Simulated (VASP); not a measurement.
Write the native input for VASP 6.6.1 that does the following.

```yaml
Task: single point
Functional: PBE
Potentials_or_basis: VASP PAW PBE potentials, release 64 (Ge_d, Pt)
Cutoff: 520 eV
k_mesh: 8 × 10 × 6
Occupations: gaussian, width 0.15 eV
Spin: no spin polarisation
Dipole_correction: no
Further_INCAR_settings: ALGO = Normal; EDIFF = 1e-06; NBANDS = 58
```

The structure of GePt lies in POSCAR:

```
GePt
1.0
    5.8271351779      0.0000000000      0.0000000000
    0.0000000000      3.7445187409      0.0000000000
    0.0000000000      0.0000000000      6.1905450784
Ge Pt
4 4
Direct
    0.8132301603      0.7500000000      0.5874912880
    0.1867698397      0.2500000000      0.4125087120
    0.6867698397      0.2500000000      0.0874912880
    0.3132301603      0.7500000000      0.9125087120
    0.0017840210      0.7500000000      0.1930138331
    0.9982159790      0.2500000000      0.8069861669
    0.4982159790      0.2500000000      0.6930138331
    0.5017840210      0.7500000000      0.3069861669
```

These files were run (other wordings do the same):

INCAR

```
SYSTEM = GePt
PREC = Accurate
ENCUT = 520
EDIFF = 1E-6
ISMEAR = 0
SIGMA = 0.15
LREAL = .False.
LASPH = .True.
NELM = 80
ALGO = Normal
ISIF = 2
LWAVE = .False.
LCHARG = .False.
GGA = PE
NBANDS = 58
```

KPOINTS

```
regular mesh
0
Gamma
  8 10 6
  0 0 0
```

Potentials or basis: VASP PAW PBE potentials, release 64 (Ge_d, Pt).

The run is started by

```sh
$ cat potpaw_PBE.64/Ge_d/POTCAR potpaw_PBE.64/Pt/POTCAR > POTCAR
$ mpirun -np 1 vasp_std > vasp.out
```

Results of the run:

| Item | Value |
| --- | --- |
| Pressure | 0.0 GPa |
| Largest force | 0.011 eV/Å |
| Band gap on the k mesh | zero (bands 48 and 49 overlap by 1.39 eV) |

Caveat: spin-orbit coupling is left out, which moves the levels of the heavy elements.

It took 6 min on 1 thread of Intel(R) Xeon(R) 6975P-C (Granite Rapids), on a shared host, peak memory 0.74 GiB.
